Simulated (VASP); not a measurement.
## CdTe: single point with r2SCAN

Crystal: CdTe.

```
Cd Te
1.0
     0.07871    3.29307    3.29307
     3.29307    0.07871    3.29307
     3.29307    3.29307    0.07871
Cd Te
1 1
Direct
  0.00242 0.00242 0.00242
  0.24758 0.24758 0.24758
```

This cell differs from its parent crystal: epitaxial 111 strain -2.0%.

```yaml
Program: VASP 6.6.1
Task: single point
Functional: r2SCAN
Potentials_or_basis: VASP PAW PBE potentials, release 64 (Cd, Te)
Cutoff: 520 eV
k_mesh: 6 × 6 × 6
Occupations: gaussian, width 0.01 eV
Spin: no spin polarisation
```

The pressure is 1.1 GPa and the band gap on the k mesh is 1.15 eV.

Forces in eV/Å, atoms in the order of the input:
```
Cd   0.001  0.001  0.001
Te  -0.001 -0.001 -0.001
```

Stress tensor (GPa, compression positive):
```
 1.11 -0.50 -0.50
-0.50  1.11 -0.50
-0.50 -0.50  1.11
```

Levels at points of the mesh, in eV from the valence-band top:
```tsv
k point	band 7	band 8	band 9	band 10	band 11	band 12
(0.00, 0.00, 0.00)	-0.21	0.00	0.00	1.15	4.78	5.09
(0.50, 0.00, 0.00)	-4.47	-0.96	-0.79	2.06	5.46	5.49
(0.50, 0.50, 0.00)	-4.36	-2.04	-1.83	2.69	3.05	9.16
(0.50, 0.50, 0.50)	-4.58	-0.73	-0.73	2.42	5.69	5.69
```

It took 84 s on 1 thread of AMD EPYC 9R45 96-Core Processor (Zen 5), with other jobs on the host, peak memory 0.2 GiB.

Caveat: the cell differs from its parent crystal (epitaxial 111 strain -2.0%); the PAW data sets were made with another functional, which shifts forces and pressure a little; spin-orbit coupling is left out, which moves the levels of the heavy elements.
